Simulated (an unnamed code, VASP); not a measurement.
**Cs2SnI6: VASP beside the unnamed code**

```
CELL_PARAMETERS angstrom
0.00000 5.81500 5.81500
5.81500 0.00000 5.81500
5.81500 5.81500 0.00000
ATOMIC_POSITIONS crystal
Cs 0.25000 0.25000 0.25000
Cs 0.75000 0.75000 0.75000
Sn 0.00000 0.00000 0.00000
I 0.75125 0.24875 0.24875
I 0.24875 0.75125 0.24875
I 0.24875 0.75125 0.75125
I 0.75125 0.24875 0.75125
I 0.24875 0.24875 0.75125
I 0.75125 0.75125 0.24875
```

Alike in both runs: functional PBE; k mesh 5 × 5 × 5; occupations fermi-dirac, width 0.02 eV; no spin polarisation.

The unnamed code relaxed the structure, and its values are those at the end. VASP's run is a single point on that final structure, the one shown.

|  | VASP | unnamed code |
| --- | --- | --- |
| version | VASP 6.6.1 | unnamed code |
| potentials or method | VASP PAW PBE potentials, release 64 (Cs_sv, Sn_d, I) | plane-wave PAW, scalar-relativistic |
| plane-wave cutoff (eV) | 500 | 420 |
| valence electrons in the cell | 74 | 134 |

|  | VASP | unnamed code | unnamed code less VASP |
| --- | --- | --- | --- |
| pressure (GPa) | 1.1 | 1.0 | -0.01 |

VASP's potentials hold 74 valence electrons a cell and the unnamed code's 134, so a difference there can come from the potentials and not from the codes. The unnamed code's warnings: stress scf threshold loose.

Spin-orbit coupling is off throughout.

Run times:

- unnamed code: 18 s of wall time on 4 threads of an Arm Neoverse V1, started by `dft run input.yaml --threads 4 --pin off --max-ram 8192MiB --backend cpu --events-out ev --progress --plain --runs-dir out`.

Each time is that of a single run on a host shared with other jobs, which can slow it. The unnamed code's time covers its whole relaxation, of 3 steps. The unnamed code was a development build. These times show the scale of the cost.
